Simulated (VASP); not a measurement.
# HfO2: single point with PBE

Crystal: HfO2.

```xyz
6
Lattice="-2.0093 2.0093 5.3239 2.0093 -2.0093 5.3239 2.0093 2.0093 -5.3239" Properties=species:S:1:pos:R:3 pbc="T T T"
Hf    0.0000    0.0000    0.0000
Hf    0.0000    2.0093    2.6620
O     0.0000    0.0000    8.5003
O     0.0000    0.0000    2.1475
O     0.0000    2.0093    4.8095
O     0.0000    2.0093    0.5145
```

```yaml
Program: VASP 6.6.1
Task: single point
Functional: PBE
Potentials_or_basis: VASP PAW PBE potentials, release 64 (Hf_pv, O)
Cutoff: 520 eV
k_mesh: 8 × 8 × 8
Occupations: gaussian, width 0.02 eV
Spin: no spin polarisation
Dipole_correction: no
Further_INCAR_settings: ALGO = Normal; EDIFF = 1e-07; NBANDS = 31
```

```
Pressure               : -2.4 GPa
Largest force          : 0.049 eV/Å
Band gap on the k mesh : 4.42 eV (least direct gap 4.65 eV)
```

Forces on the atoms (eV/Å):
```
Hf   0.000  0.000  0.000
Hf   0.000  0.000  0.000
O    0.000  0.000  0.049
O    0.000  0.000 -0.049
O    0.000  0.000 -0.049
O    0.000  0.000  0.049
```

Stress tensor (GPa, compression positive):
```
-2.26  0.00  0.00
 0.00 -2.26  0.00
 0.00  0.00 -2.72
```

Levels at points of the mesh, in eV from the valence-band top:
```tsv
k point	band 18	band 19	band 20	band 21	band 22	band 23	band 24	band 25	band 26	band 27
(0.00, 0.00, 0.00)	-0.70	-0.44	-0.44	-0.26	-0.26	4.42	5.42	5.66	6.97	6.97
(0.50, 0.00, 0.00)	-1.42	-1.39	-0.59	-0.55	-0.40	5.82	5.92	6.46	6.51	7.09
(0.50, 0.50, 0.00)	-2.05	-1.39	-1.39	-0.05	-0.05	5.86	5.86	6.07	6.07	8.01
(0.50, 0.50, 0.50)	-1.19	-0.71	-0.71	0.00	0.00	4.98	4.98	6.75	6.75	7.08
```

It took 3.2 min on 1 thread of Intel(R) Xeon(R) 6975P-C (Granite Rapids), on a shared host, peak memory 0.38 GiB.

Caveat: spin-orbit coupling is left out, which moves the levels of the heavy elements. A k mesh can miss the band edges.
